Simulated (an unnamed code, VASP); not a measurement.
**HfN: VASP beside the unnamed code**

```
Hf N
1.0
     0.00000    2.27071    2.45482
     2.63893    0.00000    2.45482
     2.63893    2.27071    0.00000
Hf N
1 1
Direct
  0.00000 0.00000 0.00000
  0.75000 0.75000 0.75000
```

Change from the starting cell: strain +0.0750 x Voigt [1, -1, 0, 0, 0, 0], atoms carried along.

Alike in both runs: task single point; functional LDA; k mesh 16 × 16 × 16; occupations gaussian, width 0.15 eV; no spin polarisation.

|  | VASP | unnamed code |
| --- | --- | --- |
| version | VASP 6.6.1 | unnamed code |
| potentials or method | VASP PAW LDA potentials, release 64 (Hf_pv, N) | scalar-relativistic, plane waves, PAW |
| plane-wave cutoff (eV) | 520 | 420 |
| valence electrons in the cell | 15 | 31 |

```tsv
	VASP	unnamed code	unnamed code less VASP
gap on the k mesh at the Fermi level (eV)	none	none	-
pressure (GPa)	-9.9	-9.5	+0.39
traceless stress, the component that is largest in VASP (GPa)	-11.82	-11.83	-0.013
```

LDA's correlation is that of Perdew and Zunger in VASP and of Perdew and Wang (1992) in the unnamed code. A gap of «none» marks a metal or a gap that the smearing closes. VASP's potentials hold 15 valence electrons a cell and the unnamed code's 31, so a difference there can come from the potentials and not from the codes.

Spin-orbit coupling is off throughout.

Run times:

- unnamed code: 37 s of wall time on 1 thread of an Intel Xeon at 2.7 GHz, started by `dft run input.yaml --threads 1 --pin off --max-ram 2560MiB --backend cpu --events-out ev --progress --plain --runs-dir out`.

Each time is that of a single run on a shared host, so it is rough. A run may also have computed things that aren't shown. The unnamed code was a development build. These times show the scale of the cost.
